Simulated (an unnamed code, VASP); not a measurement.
# One calculation of Zr, two programs

Contents of INCAR:

```
SYSTEM = Zr
PREC = Accurate
ENCUT = 520
EDIFF = 1E-6
ISMEAR = 0
SIGMA = 0.1
LREAL = .FALSE.
LASPH = .TRUE.
NELM = 80
ALGO = Normal
ISIF = 2
LWAVE = .FALSE.
LCHARG = .FALSE.
GGA = PE
NBANDS = 32
```

Contents of KPOINTS:

```
regular mesh
0
G
  6 6 4
  0 0 0
```

POSCAR

```
Zr
1.0
    4.0599780736      0.0000000000      0.0000000000
   -2.0299890368      3.5160441505      0.0000000000
    0.0000000000      0.0000000000      6.6989638214
Zr
4
Direct
    0.3333333333      0.6666666667      0.4375000000
    0.6666666667      0.3333333333      0.9375000000
    0.6666666667      0.3333333333      0.5625000000
    0.3333333333      0.6666666667      0.0625000000
```

Input for the unnamed code:

```yaml
crystal:
  lattice:
    - [4.0599780736, 0.0, 0.0]
    - [-2.0299890368, 3.5160441505, 0.0]
    - [0.0, 0.0, 6.6989638214]
  atoms:
    - { symbol: Zr, position: [0.3333333333, 0.6666666667, 0.4375] }
    - { symbol: Zr, position: [0.6666666667, 0.3333333333, 0.9375] }
    - { symbol: Zr, position: [0.6666666667, 0.3333333333, 0.5625] }
    - { symbol: Zr, position: [0.3333333333, 0.6666666667, 0.0625] }
basis:
  ecutwfc: 420
kpoints:
  mp_grid: { grid: [6, 6, 4] }
hamiltonian:
  xc: pbe
scf:
  occupations: { method: gaussian, width: 0.1 }
  lower_state_search: "off"
output:
  forces: true
  stress: true
  eigenvalues: true
```

Alike in both runs: task single point; functional PBE; k mesh 6 × 6 × 4; occupations gaussian, width 0.1 eV; no spin polarisation.

```csv
,VASP,unnamed code
version,VASP 6.6.1,unnamed code
potentials or method,"VASP PAW PBE potentials, release 64 (Zr_sv)","scalar-relativistic, plane waves, PAW"
plane-wave cutoff (eV),520,420
valence electrons in the cell,48,48
```

VASP gave:

| Property | Result |
| --- | --- |
| gap on the k mesh at the Fermi level (eV) | none |
| pressure (GPa) | 14.2 |
| traceless stress, the component that is largest in VASP (GPa) | -1.64 |
| rms of the force components (eV/Å) | 0.088 |

**Question.** Estimate the unnamed code's values.

**Answer.** gap on the k mesh at the Fermi level (eV): none; pressure (GPa): 13.8; traceless stress, the component that is largest in VASP (GPa): -1.65; rms of the force components (eV/Å): 0.090.

Atom by atom the forces differ by 0.002 eV/Å (rms over components). A gap of «none» marks a metal or a gap that the smearing closes. With one functional, cell and mesh, what is left measures potentials, basis and numerics.
